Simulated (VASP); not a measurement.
# HgTe: single point with r2SCAN

Crystal: HgTe.

```xyz
2
Lattice="0.0000 3.2892 3.2892 3.2892 0.0000 3.2892 3.2892 3.2892 0.0000" Properties=species:S:1:pos:R:3 pbc="T T T"
Hg    0.0000    0.0000    0.0000
Te    1.6446    1.6446    1.6446
```

```yaml
Program: VASP 6.6.1
Task: single point
Functional: r2SCAN
Potentials_or_basis: VASP PAW PBE potentials, release 64 (Hg, Te)
Cutoff: 550 eV
k_mesh: 6 × 6 × 6
Occupations: fermi-dirac, width 0.02 eV
Spin: no spin polarisation
Dipole_correction: no
Further_INCAR_settings: ALGO = Normal; EDIFF = 1e-06; NBANDS = 16
```

```yaml
Pressure: 0.0 GPa
Band_gap_on_the_k_mesh: zero (filled and empty bands touch)
```

Levels at points of the mesh, in eV from the Fermi level:
| k point | band 7 | band 8 | band 9 | band 10 | band 11 | band 12 |
| --- | --- | --- | --- | --- | --- | --- |
| (0.00, 0.00, 0.00) | -0.57 | -0.01 | -0.01 | -0.01 | 4.65 | 4.65 |
| (0.50, 0.00, 0.00) | -5.31 | -0.93 | -0.93 | 0.93 | 5.41 | 5.41 |
| (0.50, 0.50, 0.00) | -5.31 | -2.14 | -2.14 | 2.08 | 2.85 | 8.49 |

Wall time 82 s on 1 thread of Intel(R) Xeon(R) Processor (Emerald Rapids), with other jobs on the host, peak memory 0.22 GiB.

Caveat: semilocal functionals underestimate gaps, and a narrow one can read as zero; the PAW data sets were made with another functional, which shifts forces and pressure a little; spin-orbit coupling is left out, which moves the levels of the heavy elements.
